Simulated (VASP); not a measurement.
# PrMo2 (P4/mmm) in VASP: notebook

The runs below take PrMo2 through single point, relaxation of cell and atoms, with PBE.

Program: VASP 6.6.1. These are calculated values, not measurements. Logs are shortened: lines on timing, memory, paths and dates and some standing lists are left out, and cuts for length are marked.

## (1) The cell of the first run

Symmetry: P4/mmm, No. 123, tetragonal system. The conventional cell has a = 3.118 Å, b = 3.118 Å, c = 5.941 Å, α = 90.00°, β = 90.00°, γ = 90.00°. Within 3.6 Å of Pr (site symmetry 4/mmm) lie 8 Mo at 2.73 Å and 4 Pr at 3.12 Å. Mo (site symmetry 4mm) has 6 Mo at 2.72 to 3.22 Å and 4 Pr at 2.73 Å within 3.6 Å.

The cell was generated, and may not be a known phase.

## (2) Single point, PBE

Input file INCAR:

```
SYSTEM = PrMo2
ALGO     = Normal         ! electronic algorithm
EDIFF    = 1E-6           ! SCF threshold, eV
ENCUT    = 500            ! plane-wave cutoff, eV
GGA      = PE             ! functional
GGA_COMPAT= .False.      
ISIF     = 2              ! what is computed and relaxed
ISMEAR   = 0              ! smearing method
LASPH    = .True.         ! aspherical terms in the spheres
LCHARG   = .True.         ! write CHGCAR
LELF     = .True.         ! ELF
LMAXMIX  = 6              ! l up to which the mixer works
LREAL    = .False.        ! projectors in reciprocal space
LVHAR    = .True.       
LWAVE    = .False.        ! write WAVECAR
NBANDS   = 26             ! bands
NELM     = 200            ! most SCF steps
PREC     = Accurate       ! precision mode
SIGMA    = 0.1            ! smearing width, eV
```

Input file KPOINTS:

```
k-points
0
Gamma
  6 6 4
  0 0 0
```

Input file POSCAR:

```
PrMo2
1.0
    3.1182593300      0.0000000000      0.0000000000
    0.0000000000      3.1182593300      0.0000000000
    0.0000000000      0.0000000000      5.9409720900
Pr Mo
1 2
Direct
    0.0000000000      0.0000000000      0.0000000000
    0.5000000000      0.5000000000      0.7286017500
    0.5000000000      0.5000000000      0.2713982500
```

Potentials or basis: VASP PAW PBE potentials, release 64 (Pr_3, Mo_sv), 4f in core.

Launch:

```bash
$ cat potpaw_PBE.64/Pr_3/POTCAR potpaw_PBE.64/Mo_sv/POTCAR > POTCAR
$ mpirun -np 1 vasp_std > vasp.out
```

OUTCAR:

```text
SYSTEM = PrMo2
   EDIFF = 1E-6
   ENCUT = 500
   GGA = PE
   ISIF = 2
   ISMEAR = 0
   LASPH = .True.
   LREAL = .False.
   NELM = 200
   PREC = Accurate

 ion  position               nearest neighbor table
   1  0.000  0.000  0.000-   2 2.73   3 2.73   2 2.73   3 2.73   2 2.73   3 2.73   2 2.73   3 2.73

   2  0.500  0.500  0.729-   3 2.72   1 2.73   1 2.73   1 2.73   1 2.73   3 3.22
   3  0.500  0.500  0.271-   2 2.72   1 2.73   1 2.73   1 2.73   1 2.73   2 3.22

  LATTYP: Found a simple tetragonal cell.
 ALAT       =     3.1182593300
 C/A-ratio  =     1.9052206572

  Lattice vectors:

 A1 = (   3.1182593300,   0.0000000000,   0.0000000000)
 A2 = (   0.0000000000,   3.1182593300,   0.0000000000)
 A3 = (   0.0000000000,   0.0000000000,   5.9409720900)

Analysis of symmetry for initial positions (statically):
=====================================================================
 Subroutine PRICEL returns:
 Original cell was already a primitive cell.

 Routine SETGRP: Setting up the symmetry group for a
 simple tetragonal supercell.

 Subroutine GETGRP returns: Found 16 space group operations
 (whereof 16 operations were pure point group operations)
 out of a pool of 16 trial point group operations.

The static configuration has the point symmetry D_4h.

Analysis of symmetry for dynamics (positions and initial velocities):
=====================================================================
 Subroutine PRICEL returns:
 Original cell was already a primitive cell.

 Routine SETGRP: Setting up the symmetry group for a
 simple tetragonal supercell.

 Subroutine GETGRP returns: Found 16 space group operations
 (whereof 16 operations were pure point group operations)
 out of a pool of 16 trial point group operations.

The dynamic configuration has the point symmetry D_4h.

 Subroutine INISYM returns: Found 16 space group operations
 (whereof 16 operations are pure point group operations),
 and found     1 'primitive' translations

----------------------------------------------------------------------------------------

                                     Primitive cell

  volume of cell :      57.7673

  direct lattice vectors                    reciprocal lattice vectors
     3.118259330  0.000000000  0.000000000     0.320691737  0.000000000  0.000000000
     0.000000000  3.118259330  0.000000000     0.000000000  0.320691737  0.000000000
     0.000000000  0.000000000  5.940972090     0.000000000  0.000000000  0.168322622

[... 72 lines left out ...]
   ions per type =               1   2
   NGX,Y,Z   is equivalent  to a cutoff of  12.80, 12.80, 13.43 a.u.
   NGXF,Y,Z  is equivalent  to a cutoff of  25.59, 25.59, 26.86 a.u.
 SYSTEM =  PrMo2
   PREC   = accura    normal or accurate (medium, high low for compatibility)
   ISTART =      0    job   : 0-new  1-cont  2-samecut
   ICHARG =      2    charge: 1-file 2-atom 10-const
   ISPIN  =      1    spin polarized calculation?
   LNONCOLLINEAR =      F non collinear calculations
   LSORBIT =      F    spin-orbit coupling
   LASPH  =      T    aspherical Exc in radial PAW
   ENCUT  =  500.0 eV  36.75 Ry    6.06 a.u.   5.69  5.69 10.83*2*pi/ulx,y,z
   NELM   =    200;   NELMIN=  2; NELMDL= -5     # of ELM steps
   EDIFF  = 0.1E-05   stopping-criterion for ELM
   LREAL  =      F    real-space projection
[... 7 lines left out ...]
   TEBEG  =    0.0;   TEEND  =   0.0 temperature during run
   PSTRESS=    0.0 pullay stress
   NELECT =      39.0000    total number of electrons
   NUPDOWN=      -1.0000    fix difference up-down
   EMIN   =  10.00;   EMAX   =-10.00  energy-range for DOS
   EFERMI =   0.00;   METHOD = LEGACY
   ISMEAR =     0;   SIGMA  =   0.10  broadening in eV -4-tet -1-fermi 0-gaus
   EFERMI_NEDOS =   21; number of points for ismear=-14 and -15
   IALGO  =     38    algorithm
   IMIX   =      4    mixing-type and parameters
     AMIX     =   0.40;   BMIX     =  1.00
     AMIX_MAG =   1.60;   BMIX_MAG =  1.00
  volume/ion in A,a.u.               =      19.26       129.94
  Fermi-wavevector in a.u.,A,eV,Ry     =   1.436159  2.713946 28.062714  2.062551
  Thomas-Fermi vector in A             =   2.555378
   LORBIT       =      0    0 simple, 1 ext, 2 COOP (PROOUT), +10 PAW based schemes
   GGA     = PE    functional components
   LHFCALC =     F    Hartree Fock is set to
   AEXX    =    0.0000 exact exchange contribution
   IVDW    =     0    specifies the selected vdW correction
   LEPSILON=     F    determine dielectric tensor
   LRPA    =     F    only Hartree local field effects (RPA)
 non-spin polarized calculation
 Gauss-broadening in eV      SIGMA  =   0.10
  energy-cutoff  :      500.00
  volume of cell :       57.77
 maximum number of plane-waves:      1481
 NGX is ok and might be reduce to    24

 number of electron      38.9999998 magnetization

 Free energy of the ion-electron system (eV)
  ---------------------------------------------------
  ext. energy  EPLUGINS =         0.00000000
  ---------------------------------------------------
  free energy    TOTEN  =       -20.47884514 eV

  energy without entropy =      -20.46384671  energy(sigma->0) =      -20.47134592

 E-fermi :   8.6633     XC(G=0): -12.1231

 val. band max:        8.6353942037   @ k =   0.1667   0.0000   0.0000
 cond. band min:       8.6843292388   @ k =   0.3333   0.3333   0.5000
 fundamental gap:      0.0489350351
 Fermi energy:         8.6633364748

 k-point     1 :       0.0000    0.0000    0.0000
  band No.  band energies     occupation
      1     -52.0794      2.00000
      2     -52.0112      2.00000
      3     -27.4968      2.00000
      4     -26.0996      2.00000
      5     -26.0996      2.00000
      6     -26.0320      2.00000
[... 685 lines left out ...]
     25      12.0593      0.00000
     26      12.1814      0.00000

 [... further k-points ...]
[... 5 lines left out ...]
  --------------------------------------------------------------------------------------
  -------------------------------------------------------------------------------------
  Total       10.5628761     10.5628761      0.7651743      0.0000000      0.0000000      0.0000000
  in kB      292.9616663    292.9616663     21.2221312      0.0000000      0.0000000      0.0000000
  external PRESSURE =     202.3818212 kB  Pullay stress =       0.0000000 kB

 VOLUME and BASIS-vectors are now :
 -----------------------------------------------------------------------------
  energy-cutoff  :      500.00
  volume of cell :       57.77
      direct lattice vectors                 reciprocal lattice vectors
     3.118259330  0.000000000  0.000000000     0.320691737  0.000000000  0.000000000
     0.000000000  3.118259330  0.000000000     0.000000000  0.320691737  0.000000000
     0.000000000  0.000000000  5.940972090     0.000000000  0.000000000  0.168322622

 POSITION                                       TOTAL-FORCE (eV/Angst)
 -----------------------------------------------------------------------------------
      0.00000      0.00000      0.00000         0.000000     -0.000000      0.000000
      1.55913      1.55913      4.32860         0.000000      0.000000     -3.692810
      1.55913      1.55913      1.61237         0.000000      0.000000      3.692810
 -----------------------------------------------------------------------------------
    total drift:                                0.000000     -0.000000     -0.000000

  FREE ENERGIE OF THE ION-ELECTRON SYSTEM (eV)
  ---------------------------------------------------
  free  energy   TOTEN  =       -20.4788451363 eV

  energy  without entropy=      -20.4638467113  energy(sigma->0) =      -20.47134592
```

OSZICAR:

```text
N       E                     dE             d eps       ncg     rms          rms(c)
DAV:   1     0.420295656005E+03    0.42030E+03   -0.23121E+04  1560   0.147E+03
DAV:   2    -0.897305832567E+01   -0.42927E+03   -0.42262E+03  1754   0.454E+02
DAV:   3    -0.246640767695E+02   -0.15691E+02   -0.15149E+02  2358   0.758E+01
DAV:   4    -0.251453133164E+02   -0.48124E+00   -0.47883E+00  1932   0.106E+01
DAV:   5    -0.251552172083E+02   -0.99039E-02   -0.98982E-02  2042   0.147E+00    0.233E+01
DAV:   6    -0.216908399657E+02    0.34644E+01   -0.50654E+01  1686   0.359E+01    0.788E+00
DAV:   7    -0.205060927668E+02    0.11847E+01   -0.60061E+00  1638   0.148E+01    0.569E+00
DAV:   8    -0.204908594738E+02    0.15233E-01   -0.74150E-01  2382   0.446E+00    0.109E+00
DAV:   9    -0.204779333401E+02    0.12926E-01   -0.95826E-02  1832   0.183E+00    0.604E-01
DAV:  10    -0.204788900504E+02   -0.95671E-03   -0.10071E-02  1760   0.721E-01    0.110E-01
DAV:  11    -0.204788613915E+02    0.28659E-04   -0.69394E-04  1910   0.155E-01    0.414E-02
DAV:  12    -0.204788448316E+02    0.16560E-04   -0.31641E-05  1878   0.401E-02    0.193E-02
DAV:  13    -0.204788451363E+02   -0.30471E-06   -0.76309E-06  2004   0.152E-02
   1 F= -.20478845E+02 E0= -.20471346E+02  d E =-.149984E-01
```

Run time: 44 s. Hardware: 1 thread of AMD EPYC 7R43 (Zen 3), shared host; peak memory 0.15 GiB.

What came out:

```
Free energy            : -20.4788 eV
Pressure               : 20.2 GPa
Largest force          : 3.693 eV/Å
Band gap on the k mesh : zero (an odd number of electrons rules out a gap without spin polarisation)
```

Forces in eV/Å, atoms in the order of the input:
```
Pr   0.000  0.000  0.000
Mo   0.000  0.000 -3.693
Mo   0.000  0.000  3.693
```

Stress tensor (GPa, compression positive):
```
29.30  0.00  0.00
 0.00 29.30  0.00
 0.00  0.00  2.12
```

Levels at points of the mesh, in eV from the Fermi level:
```
           k point  band 17  band 18  band 19  band 20  band 21  band 22
(0.00, 0.00, 0.00)    -1.20     0.03     0.03     0.41     0.41     0.48
(0.50, 0.00, 0.00)    -1.77    -1.25    -0.62     0.26     0.66     1.53
(0.50, 0.50, 0.00)    -1.31    -1.31    -0.47     1.62     2.58     2.78
(0.00, 0.00, 0.50)    -2.82    -1.40    -0.56    -0.56     0.71     1.22
(0.50, 0.00, 0.50)    -1.45    -1.31    -0.90     0.24     0.58     0.83
(0.50, 0.50, 0.50)    -1.37    -0.46     0.93     0.93     1.04     1.04
```

Caveat: the stress differs along the axes, from 2 to 29 GPa; spin-orbit coupling is left out, which moves the levels of the heavy elements; the 4f electrons are frozen in the core, so they carry no moment and show no levels; forces of over 1 eV/Å act on the atoms, so gaps and moduli don't describe the material at rest.

## (3) Single point, PBE

This run uses another cell than the first one, of 22.24 Å³/atom.

Input file INCAR:

```
SYSTEM = PrMo2
  PREC = Accurate
  ENCUT = 500
  EDIFF = 1E-6
  ISMEAR = 0
  SIGMA = 0.1
  LREAL = .FALSE.
  LASPH = .TRUE.
  NELM = 200
  ALGO = Normal
  ISIF = 2
  LWAVE = .FALSE.
  LCHARG = .FALSE.
  GGA = PE
  NBANDS = 26
  GGA_COMPAT = .FALSE.
  LMAXMIX = 6
```

Input file KPOINTS:

```
Automatic mesh
0
G
  6 6 4
  0 0 0
```

Input file POSCAR:

```
PrMo2
1.0
    3.0189133881      0.0000000000      0.0000000000
    0.0000000000      3.0189133881      0.0000000000
    0.0000000000      0.0000000000      7.3208691409
Pr Mo
1 2
Direct
    0.0000000000      0.0000000000      0.0000000000
    0.5000000000      0.5000000000      0.6492742204
    0.5000000000      0.5000000000      0.3507257796
```

Potentials or basis: VASP PAW PBE potentials, release 64 (Pr_3, Mo_sv), 4f in core.

Launch:

```bash
$ cat potpaw_PBE.64/Pr_3/POTCAR potpaw_PBE.64/Mo_sv/POTCAR > POTCAR
$ mpirun -np 1 vasp_std > vasp.out
```

OUTCAR:

```text
SYSTEM = PrMo2
   PREC = Accurate
   ENCUT = 500
   EDIFF = 1E-6
   ISMEAR = 0
   LREAL = .FALSE.
   LASPH = .TRUE.
   NELM = 200
   ISIF = 2
   GGA = PE

 ion  position               nearest neighbor table
   1  0.000  0.000  0.000-   2 3.34   3 3.34   2 3.34   3 3.34   2 3.34   3 3.34   2 3.34   3 3.34

   2  0.500  0.500  0.649-   3 2.19   1 3.34   1 3.34   1 3.34   1 3.34
   3  0.500  0.500  0.351-   2 2.19   1 3.34   1 3.34   1 3.34   1 3.34

  LATTYP: Found a simple tetragonal cell.
 ALAT       =     3.0189133881
 C/A-ratio  =     2.4250013829

  Lattice vectors:

 A1 = (   3.0189133881,   0.0000000000,   0.0000000000)
 A2 = (   0.0000000000,   3.0189133881,   0.0000000000)
 A3 = (   0.0000000000,   0.0000000000,   7.3208691409)

Analysis of symmetry for initial positions (statically):
=====================================================================
 Subroutine PRICEL returns:
 Original cell was already a primitive cell.

 Routine SETGRP: Setting up the symmetry group for a
 simple tetragonal supercell.

 Subroutine GETGRP returns: Found 16 space group operations
 (whereof 16 operations were pure point group operations)
[... 161 lines left out ...]
  ext. energy  EPLUGINS =         0.00000000
  ---------------------------------------------------
  free energy    TOTEN  =       -23.36221814 eV

  energy without entropy =      -23.34691161  energy(sigma->0) =      -23.35456488

 E-fermi :   7.2994     XC(G=0): -11.4754

 val. band max:        7.2370565396   @ k =   0.3333   0.0000   0.2500
 cond. band min:       7.3085087065   @ k =   0.3333   0.0000   0.0000
 fundamental gap:      0.0714521669
 Fermi energy:         7.2994046557

 k-point     1 :       0.0000    0.0000    0.0000
  band No.  band energies     occupation
      1     -53.5417      2.00000
      2     -53.0023      2.00000
      3     -28.9774      2.00000
      4     -28.6125      2.00000
      5     -27.3575      2.00000
      6     -27.3575      2.00000
[... 685 lines left out ...]
     25       9.8119      0.00000
     26      12.0447      0.00000

 [... further k-points ...]
[... 5 lines left out ...]
  --------------------------------------------------------------------------------------
  -------------------------------------------------------------------------------------
  Total        0.0099690      0.0099690      0.6637141      0.0000000      0.0000000      0.0000000
  in kB        0.2393853      0.2393853     15.9377748      0.0000000      0.0000000      0.0000000
  external PRESSURE =       5.4721818 kB  Pullay stress =       0.0000000 kB

 VOLUME and BASIS-vectors are now :
 -----------------------------------------------------------------------------
  energy-cutoff  :      500.00
  volume of cell :       66.72
      direct lattice vectors                 reciprocal lattice vectors
     3.018913388  0.000000000  0.000000000     0.331245012  0.000000000  0.000000000
     0.000000000  3.018913388  0.000000000     0.000000000  0.331245012  0.000000000
     0.000000000  0.000000000  7.320869141     0.000000000  0.000000000  0.136595803

 POSITION                                       TOTAL-FORCE (eV/Angst)
 -----------------------------------------------------------------------------------
      0.00000      0.00000      0.00000         0.000000      0.000000      0.000000
      1.50946      1.50946      4.75325         0.000000     -0.000000      0.280250
      1.50946      1.50946      2.56762         0.000000      0.000000     -0.280250
 -----------------------------------------------------------------------------------
    total drift:                                0.000000     -0.000000      0.000000

  FREE ENERGIE OF THE ION-ELECTRON SYSTEM (eV)
  ---------------------------------------------------
  free  energy   TOTEN  =       -23.3622181420 eV

  energy  without entropy=      -23.3469116149  energy(sigma->0) =      -23.35456488
```

OSZICAR:

```text
N       E                     dE             d eps       ncg     rms          rms(c)
DAV:   1     0.406868426265E+03    0.40687E+03   -0.22653E+04  1568   0.143E+03
DAV:   2    -0.123630282327E+02   -0.41923E+03   -0.41356E+03  1790   0.441E+02
DAV:   3    -0.258475850317E+02   -0.13485E+02   -0.13044E+02  2410   0.703E+01
DAV:   4    -0.261660902478E+02   -0.31851E+00   -0.31611E+00  1974   0.828E+00
DAV:   5    -0.261733505910E+02   -0.72603E-02   -0.72518E-02  2116   0.106E+00    0.188E+01
DAV:   6    -0.266683785522E+02   -0.49503E+00   -0.52652E+01  1932   0.248E+01    0.838E+00
DAV:   7    -0.234389385108E+02    0.32294E+01   -0.18563E+01  1872   0.130E+01    0.517E+00
DAV:   8    -0.233888390775E+02    0.50099E-01   -0.90799E-01  2292   0.459E+00    0.158E+00
DAV:   9    -0.233624744561E+02    0.26365E-01   -0.21230E-01  2000   0.181E+00    0.573E-01
DAV:  10    -0.233621433660E+02    0.33109E-03   -0.10762E-02  1944   0.592E-01    0.142E-01
DAV:  11    -0.233622328947E+02   -0.89529E-04   -0.68423E-04  2040   0.167E-01    0.465E-02
DAV:  12    -0.233622205627E+02    0.12332E-04   -0.14613E-04  2010   0.797E-02    0.131E-02
DAV:  13    -0.233622186983E+02    0.18644E-05   -0.10391E-05  2036   0.231E-02    0.547E-03
DAV:  14    -0.233622181420E+02    0.55627E-06   -0.12121E-06  1146   0.598E-03
   1 F= -.23362218E+02 E0= -.23354565E+02  d E =-.153065E-01
```

stdout:

```text
POSCAR found type information on POSCAR PrMo
 POSCAR found :  2 types and       3 ions
 scaLAPACK will be used
 LDA part: xc-table for (Slater+PW92), standard interpolation
 POSCAR, INCAR and KPOINTS ok, starting setup
 FFT: planning ... GRIDC
 FFT: planning ... GRID_SOFT
 FFT: planning ... GRID
 WAVECAR not read
 entering main loop
```

Wall time 55 s (1 thread of AMD EPYC 7R43 (Zen 3), shared host); peak memory 0.17 GiB.

Results:

| Item | Value |
| --- | --- |
| Free energy | -23.3622 eV |
| Pressure | 0.5 GPa |
| Largest force | 0.280 eV/Å |
| Band gap on the k mesh | zero (an odd number of electrons rules out a gap without spin polarisation) |

Forces on the atoms (eV/Å):
```
Pr   0.000  0.000  0.000
Mo   0.000  0.000  0.280
Mo   0.000  0.000 -0.280
```

Stress tensor (GPa, compression positive):
```
0.02 0.00 0.00
0.00 0.02 0.00
0.00 0.00 1.59
```

Caveat: spin-orbit coupling is left out, which moves the levels of the heavy elements; the 4f electrons are frozen in the core, so they carry no moment and show no levels.

[end of part 1 of 2]

The gap in the log of VASP goes by the Fermi energy; the results here count the filled bands.